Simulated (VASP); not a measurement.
# TiO2 (P4_2/mnm) in VASP: single point with PBE

Aim: the single point of TiO2 with PBE.

Everything below comes from runs of VASP 6.6.1. Logs are shortened: lines on timing, memory, paths and dates and some standing lists are left out, and cuts for length are marked.

## 1. The cell of the first run

The structure is tetragonal, space group P4_2/mnm (No. 136). Conventional cell: a = 4.592 Å, b = 4.592 Å, c = 2.957 Å, α = 90.00°, β = 90.00°, γ = 90.00°. Ti (site symmetry mmm) has 6 O at 1.95 to 1.98 Å within 2.6 Å. O (site symmetry m2m) has 3 Ti at 1.95 to 1.98 Å and 1 O at 2.53 Å within 2.6 Å.

## 2. Single point, PBE

Input file INCAR:

```
SYSTEM = TiO2
ALGO = Normal ; EDIFF = 1E-6
ENCUT = 600 ; GGA = PE
GGA_COMPAT = .False. ; ISIF = 2
ISMEAR = 0 ; LASPH = .True.
LCHARG = .False. ; LREAL = .False.
LWAVE = .False. ; NBANDS = 33
NELM = 120 ; PREC = Accurate
SIGMA = 0.01
```

Input file KPOINTS:

```
k-points
0
Gamma
  3 3 4
  0 0 0
```

Input file POSCAR:

```
TiO2
1.0
    4.5922000000      0.0000000000      0.0000000000
    0.0000000000      4.5922000000      0.0000000000
    0.0000000000      0.0000000000      2.9574000000
Ti O
2 4
Direct
    0.0000000000      0.0000000000      0.0000000000
    0.5000000000      0.5000000000      0.5000000000
    0.3049600000      0.3049600000      0.0000000000
    0.1950400000      0.8049600000      0.5000000000
    0.6950400000      0.6950400000      0.0000000000
    0.8049600000      0.1950400000      0.5000000000
```

Potentials or basis: VASP PAW PBE potentials, release 64 (Ti_sv, O).

Command:

```console
> cat potpaw_PBE.64/Ti_sv/POTCAR potpaw_PBE.64/O/POTCAR > POTCAR
> mpirun -np 1 vasp_std > vasp.out
```

OUTCAR:

```text
SYSTEM = TiO2
   EDIFF = 1E-6
   ENCUT = 600
   GGA = PE
   ISIF = 2
   ISMEAR = 0
   LASPH = .True.
   LREAL = .False.
   NELM = 120
   PREC = Accurate

 ion  position               nearest neighbor table
   1  0.000  0.000  0.000-   4 1.95   6 1.95   4 1.95   6 1.95   5 1.98   3 1.98
   2  0.500  0.500  0.500-   3 1.95   5 1.95   3 1.95   5 1.95   4 1.98   6 1.98
   3  0.305  0.305  0.000-   2 1.95   2 1.95   1 1.98
   4  0.195  0.805  0.500-   1 1.95   1 1.95   2 1.98
   5  0.695  0.695  0.000-   2 1.95   2 1.95   1 1.98
   6  0.805  0.195  0.500-   1 1.95   1 1.95   2 1.98

  LATTYP: Found a simple tetragonal cell.
 ALAT       =     4.5922000000
 C/A-ratio  =     0.6440050520

  Lattice vectors:

 A1 = (   4.5922000000,   0.0000000000,   0.0000000000)
 A2 = (   0.0000000000,   4.5922000000,   0.0000000000)
 A3 = (   0.0000000000,   0.0000000000,   2.9574000000)

Analysis of symmetry for initial positions (statically):
=====================================================================
 Subroutine PRICEL returns:
 Original cell was already a primitive cell.

 Routine SETGRP: Setting up the symmetry group for a
 simple tetragonal supercell.

 Subroutine GETGRP returns: Found 16 space group operations
 (whereof  8 operations were pure point group operations)
 out of a pool of 16 trial point group operations.

The static configuration has the point symmetry D_2h.
 The point group associated with its full space group is D_4h.

Analysis of symmetry for dynamics (positions and initial velocities):
=====================================================================
 Subroutine PRICEL returns:
 Original cell was already a primitive cell.

 Routine SETGRP: Setting up the symmetry group for a
 simple tetragonal supercell.

 Subroutine GETGRP returns: Found 16 space group operations
 (whereof  8 operations were pure point group operations)
 out of a pool of 16 trial point group operations.

The dynamic configuration has the point symmetry D_2h.
 The point group associated with its full space group is D_4h.

 Subroutine INISYM returns: Found 16 space group operations
 (whereof  8 operations are pure point group operations),
 and found     1 'primitive' translations

----------------------------------------------------------------------------------------

                                     Primitive cell

  volume of cell :      62.3665

  direct lattice vectors                    reciprocal lattice vectors
     4.592200000  0.000000000  0.000000000     0.217760550  0.000000000  0.000000000
     0.000000000  4.592200000  0.000000000     0.000000000  0.217760550  0.000000000
     0.000000000  0.000000000  2.957400000     0.000000000  0.000000000  0.338134848

  length of vectors
     4.592200000  4.592200000  2.957400000     0.217760550  0.217760550  0.338134848

  position of ions in fractional coordinates (direct lattice)
     0.000000000  0.000000000  0.000000000
     0.500000000  0.500000000  0.500000000
     0.304960000  0.304960000  0.000000000
     0.195040000  0.804960000  0.500000000
     0.695040000  0.695040000  0.000000000
     0.804960000  0.195040000  0.500000000

  ion indices of the primitive-cell ions
   primitive index   ion index
                 1           1
                 2           2
                 3           3
                 4           4
                 5           5
                 6           6

----------------------------------------------------------------------------------------

 KPOINTS: k-points

Automatic generation of k-mesh.
 Grid dimensions read from file:
 generate k-points for:    3    3    4

 Generating k-lattice:

  Cartesian coordinates                     Fractional coordinates (reciprocal lattice)
     0.072586850  0.000000000  0.000000000     0.333333333  0.000000000  0.000000000
     0.000000000  0.072586850  0.000000000     0.000000000  0.333333333  0.000000000
     0.000000000  0.000000000  0.084533712     0.000000000  0.000000000  0.250000000

  Length of vectors
     0.072586850  0.072586850  0.084533712

  Shift w.r.t. Gamma in fractional coordinates (k-lattice)
     0.000000000  0.000000000  0.000000000

 Subroutine IBZKPT returns following result:
 ===========================================

 Found      9 irreducible k-points:

 Following reciprocal coordinates:
            Coordinates               Weight
  0.000000  0.000000  0.000000      1.000000
  0.333333  0.000000  0.000000      4.000000
  0.333333  0.333333  0.000000      4.000000
  0.000000  0.000000  0.250000      2.000000
  0.333333  0.000000  0.250000      8.000000
  0.333333  0.333333  0.250000      8.000000
  0.000000  0.000000  0.500000      1.000000
  0.333333  0.000000  0.500000      4.000000
  0.333333  0.333333  0.500000      4.000000
   k-points           NKPTS =      9   k-points in BZ     NKDIM =      9   number of bands    NBANDS=     33
   number of dos      NEDOS =    301   number of ions     NIONS =      6
   total plane-waves  NPLWV =  38400
   dimension x,y,z NGX =    40 NGY =   40 NGZ =   24
   dimension x,y,z NGXF=    80 NGYF=   80 NGZF=   48
   ions per type =               2   4
   NGX,Y,Z   is equivalent  to a cutoff of  14.48, 14.48, 13.49 a.u.
   NGXF,Y,Z  is equivalent  to a cutoff of  28.96, 28.96, 26.98 a.u.
 SYSTEM =  TiO2
   PREC   = accura    normal or accurate (medium, high low for compatibility)
   ISTART =      0    job   : 0-new  1-cont  2-samecut
   ICHARG =      2    charge: 1-file 2-atom 10-const
   ISPIN  =      1    spin polarized calculation?
   LNONCOLLINEAR =      F non collinear calculations
   LSORBIT =      F    spin-orbit coupling
   LASPH  =      T    aspherical Exc in radial PAW
   ENCUT  =  600.0 eV  44.10 Ry    6.64 a.u.   9.17  9.17  5.91*2*pi/ulx,y,z
   NELM   =    120;   NELMIN=  2; NELMDL= -5     # of ELM steps
   EDIFF  = 0.1E-05   stopping-criterion for ELM
   LREAL  =      F    real-space projection
   EDIFFG = 0.1E-04   stopping-criterion for IOM
   NSW    =      0    number of steps for IOM
   IBRION =     -1    ionic relax: 0-MD 1-quasi-New 2-CG
   NFREE  =      0    steps in history (QN), initial steepest desc. (CG)
   ISIF   =      2    stress and relaxation
   ISYM   =      2    0-nonsym 1-usesym 2-fastsym
   POTIM  = 0.5000    time-step for ionic-motion
   TEBEG  =    0.0;   TEEND  =   0.0 temperature during run
   PSTRESS=    0.0 pullay stress
   NELECT =      48.0000    total number of electrons
   NUPDOWN=      -1.0000    fix difference up-down
   EMIN   =  10.00;   EMAX   =-10.00  energy-range for DOS
   EFERMI =   0.00;   METHOD = LEGACY
   ISMEAR =     0;   SIGMA  =   0.01  broadening in eV -4-tet -1-fermi 0-gaus
   EFERMI_NEDOS =   21; number of points for ismear=-14 and -15
   IALGO  =     38    algorithm
   IMIX   =      4    mixing-type and parameters
     AMIX     =   0.40;   BMIX     =  1.00
     AMIX_MAG =   1.60;   BMIX_MAG =  1.00
  volume/ion in A,a.u.               =      10.39        70.15
  Fermi-wavevector in a.u.,A,eV,Ry     =   1.500277  2.835112 30.624403  2.250830
  Thomas-Fermi vector in A             =   2.611798
   LORBIT       =      0    0 simple, 1 ext, 2 COOP (PROOUT), +10 PAW based schemes
   GGA     = PE    functional components
   LHFCALC =     F    Hartree Fock is set to
   AEXX    =    0.0000 exact exchange contribution
   IVDW    =     0    specifies the selected vdW correction
   LEPSILON=     F    determine dielectric tensor
   LRPA    =     F    only Hartree local field effects (RPA)
 non-spin polarized calculation
 Gauss-broadening in eV      SIGMA  =   0.01
  energy-cutoff  :      600.00
  volume of cell :       62.37
 maximum number of plane-waves:      2092
 NGX is ok and might be reduce to    40

 number of electron      47.9999989 magnetization

 Free energy of the ion-electron system (eV)
  ---------------------------------------------------
  ext. energy  EPLUGINS =         0.00000000
  ---------------------------------------------------
  free energy    TOTEN  =       -53.63723453 eV

  energy without entropy =      -53.63723453  energy(sigma->0) =      -53.63723453

 E-fermi :   4.9433     XC(G=0): -11.4173

 val. band max:        4.8607666349   @ k =   0.0000   0.0000   0.0000
 cond. band min:       6.7263657685   @ k =   0.0000   0.0000   0.0000
 fundamental gap:      1.8655991335
 Fermi energy:         4.9432562711

 k-point     1 :       0.0000    0.0000    0.0000
  band No.  band energies     occupation
      1     -52.0598      2.00000
      2     -52.0426      2.00000
      3     -28.3702      2.00000
      4     -28.3702      2.00000
      5     -28.2026      2.00000
      6     -28.2026      2.00000
[... 25 lines left out ...]
     32      11.4842      0.00000
     33      11.4849      0.00000

 k-point     2 :       0.3333    0.0000    0.0000
  band No.  band energies     occupation
      1     -52.0555      2.00000
      2     -52.0469      2.00000
      3     -28.3385      2.00000
      4     -28.3363      2.00000
      5     -28.2396      2.00000
      6     -28.2374      2.00000
[... 25 lines left out ...]
     32      11.2046      0.00000
     33      11.2427      0.00000

 k-point     3 :       0.3333    0.3333    0.0000
  band No.  band energies     occupation
      1     -52.0533      2.00000
      2     -52.0490      2.00000
      3     -28.3794      2.00000
      4     -28.3448      2.00000
      5     -28.2329      2.00000
      6     -28.1969      2.00000
[... 25 lines left out ...]
     32      11.1917      0.00000
     33      11.2198      0.00000

 k-point     4 :       0.0000    0.0000    0.2500
  band No.  band energies     occupation
      1     -52.0372      2.00000
      2     -52.0250      2.00000
      3     -28.3835      2.00000
      4     -28.3619      2.00000
      5     -28.3086      2.00000
      6     -28.3086      2.00000
[... 133 lines left out ...]
     32      10.3590      0.00000
     33      10.8790      0.00000

 k-point     8 :       0.3333    0.0000    0.5000
  band No.  band energies     occupation
      1     -52.0107      2.00000
      2     -52.0107      2.00000
      3     -28.6023      2.00000
      4     -28.6023      2.00000
      5     -28.2153      2.00000
      6     -28.2153      2.00000
[... 25 lines left out ...]
     32       9.8766      0.00000
     33      11.7555      0.00000

 k-point     9 :       0.3333    0.3333    0.5000
  band No.  band energies     occupation
      1     -52.0107      2.00000
      2     -52.0107      2.00000
      3     -28.6011      2.00000
      4     -28.5943      2.00000
      5     -28.2240      2.00000
      6     -28.2154      2.00000
[... 25 lines left out ...]
     32      10.7719      0.00000
     33      10.8654      0.00000

------------------------ aborting loop because EDIFF is reached ----------------------------------------

  FORCE on cell =-STRESS in cart. coord.  units (eV):
  Direction    XX          YY          ZZ          XY          YZ          ZX
  --------------------------------------------------------------------------------------
  -------------------------------------------------------------------------------------
  Total        2.2869202      2.2869202      2.2788811      0.0000000      0.0000000      0.0000000
  in kB       58.7502790     58.7502790     58.5437562      0.0000000      0.0000000      0.0000000
  external PRESSURE =      58.6814381 kB  Pullay stress =       0.0000000 kB

 VOLUME and BASIS-vectors are now :
 -----------------------------------------------------------------------------
  energy-cutoff  :      600.00
  volume of cell :       62.37
      direct lattice vectors                 reciprocal lattice vectors
     4.592200000  0.000000000  0.000000000     0.217760550  0.000000000  0.000000000
     0.000000000  4.592200000  0.000000000     0.000000000  0.217760550  0.000000000
     0.000000000  0.000000000  2.957400000     0.000000000  0.000000000  0.338134848

 POSITION                                       TOTAL-FORCE (eV/Angst)
 -----------------------------------------------------------------------------------
      0.00000      0.00000      0.00000        -0.000000     -0.000000     -0.000000
      2.29610      2.29610      1.47870        -0.000000     -0.000000     -0.000000
      1.40044      1.40044      0.00000        -0.090446     -0.090446      0.000000
      0.89566      3.69654      1.47870         0.090446     -0.090446     -0.000000
      3.19176      3.19176      0.00000         0.090446      0.090446     -0.000000
      3.69654      0.89566      1.47870        -0.090446      0.090446     -0.000000
 -----------------------------------------------------------------------------------
    total drift:                               -0.000000     -0.000000     -0.000000

  FREE ENERGIE OF THE ION-ELECTRON SYSTEM (eV)
  ---------------------------------------------------
  free  energy   TOTEN  =       -53.6372345347 eV

  energy  without entropy=      -53.6372345347  energy(sigma->0) =      -53.63723453
```

Wall time 20 s (1 thread of Intel Xeon 8481C, shared host); peak memory 0.19 GiB.

What came out:

```
Free energy            : -53.6372 eV
Pressure               : 5.9 GPa
Largest force          : 0.128 eV/Å
Band gap on the k mesh : 1.87 eV
```

Forces in eV/Å, atoms in the order of the input:
```
Ti   0.000  0.000  0.000
Ti   0.000  0.000  0.000
O   -0.090 -0.090  0.000
O    0.090 -0.090  0.000
O    0.090  0.090  0.000
O   -0.090  0.090  0.000
```

Caveat: the k points lie up to 0.53 Å⁻¹ apart.
